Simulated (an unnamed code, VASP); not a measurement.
## Ag: VASP beside the unnamed code

```xyz
1
Lattice="0.0000 2.0012 2.0012 2.0012 0.0000 2.0012 2.0012 2.0012 0.0000" Properties=species:S:1:pos:R:3 pbc="T T T"
Ag    0.0000    0.0000    0.0000
```

Alike in both runs: functional LDA; k mesh 18 × 18 × 18; occupations gaussian, width 0.1 eV; no spin polarisation.

The unnamed code relaxed the structure, and its values are those at the end. VASP's run is a single point on that final structure, the one shown.

|  | VASP | unnamed code |
| --- | --- | --- |
| version | VASP 6.6.1 | unnamed code |
| potentials or method | VASP PAW LDA potentials, release 64 (Ag) | scalar-relativistic, plane waves, PAW |
| plane-wave cutoff (eV) | 520 | 420 |
| valence electrons in the cell | 11 | 19 |

```csv
,VASP,unnamed code,unnamed code less VASP
gap on the k mesh at the Fermi level (eV),none,none,-
pressure (GPa),0.1,0.0,-0.08
```

The unnamed code warns that its potentials were made for another functional, while VASP's fit it. LDA's correlation is that of Perdew and Zunger in VASP and of Perdew and Wang (1992) in the unnamed code. A gap of «none» marks a metal or a gap that the smearing closes. VASP's potentials hold 11 valence electrons a cell and the unnamed code's 19, so a difference there can come from the potentials and not from the codes.

How long it took:

- unnamed code: 2.6 s of wall time on 4 threads of an Arm Neoverse V2, started by `dft run input.yaml --threads 4 --pin off --max-ram 10240MiB --backend cpu --events-out ev --progress --plain --runs-dir out`.

Each time is that of a single run on a host shared with other jobs, which can slow it. The unnamed code's time covers its whole relaxation, of 4 steps. The unnamed code was a development build.
